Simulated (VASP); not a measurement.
**MgO2: single point with PBEsol**

MgO2:

```
CELL_PARAMETERS angstrom
1.62883 0.94041 3.44157
-1.62883 0.94041 3.44157
0.00000 -1.88081 3.44157
ATOMIC_POSITIONS crystal
Mg 0.00000 0.00000 0.00000
O 0.42879 0.42879 0.42879
O 0.57121 0.57121 0.57121
```

This cell differs from its parent crystal: strain +0.015 along x and y, -0.015 along z.

```yaml
Program: VASP 6.6.1
Task: single point
Functional: PBEsol
Potentials_or_basis: VASP PAW PBE potentials, release 64 (Mg, O)
Cutoff: 520 eV
k_mesh: 12 × 12 × 12
Occupations: gaussian, width 0.05 eV
Spin: no spin polarisation
Dipole_correction: no
Further_INCAR_settings: ALGO = Normal; EDIFF = 1e-06; NBANDS = 14
```

The pressure is -5.0 GPa, the largest force is 0.498 eV/Å and the band gap on the k mesh is 2.55 eV.

Forces on the atoms (eV/Å):
```
Mg   0.000  0.000  0.000
O    0.000  0.000 -0.498
O    0.000  0.000  0.498
```

Stress tensor (GPa, compression positive):
```
-8.05  0.00  0.00
 0.00 -8.05  0.00
 0.00  0.00  1.02
```

Levels at points of the mesh, in eV from the valence-band top:
```tsv
k point	band 4	band 5	band 6	band 7	band 8	band 9	band 10	band 11
(0.00, 0.00, 0.00)	-3.56	-3.56	-0.84	-0.84	4.12	5.04	12.06	13.92
(0.50, 0.00, 0.00)	-6.17	-3.86	-1.30	-1.01	4.41	8.17	9.62	12.22
(0.50, 0.50, 0.00)	-5.49	-4.57	-2.10	-0.08	3.77	7.30	10.44	12.09
(0.50, 0.50, 0.50)	-4.08	-4.08	0.00	0.00	2.55	4.49	9.21	13.49
```

Wall time 97 s on 1 thread of Intel(R) Xeon(R) Platinum 8488C (Sapphire Rapids), with other jobs on the host, peak memory 0.23 GiB.

Caveat: the cell differs from its parent crystal (strain +0.015 along x and y, -0.015 along z); the stress differs along the axes, from -8 to 1 GPa; the PAW data sets were made with another functional, which shifts forces and pressure a little. A k mesh can miss the band edges.
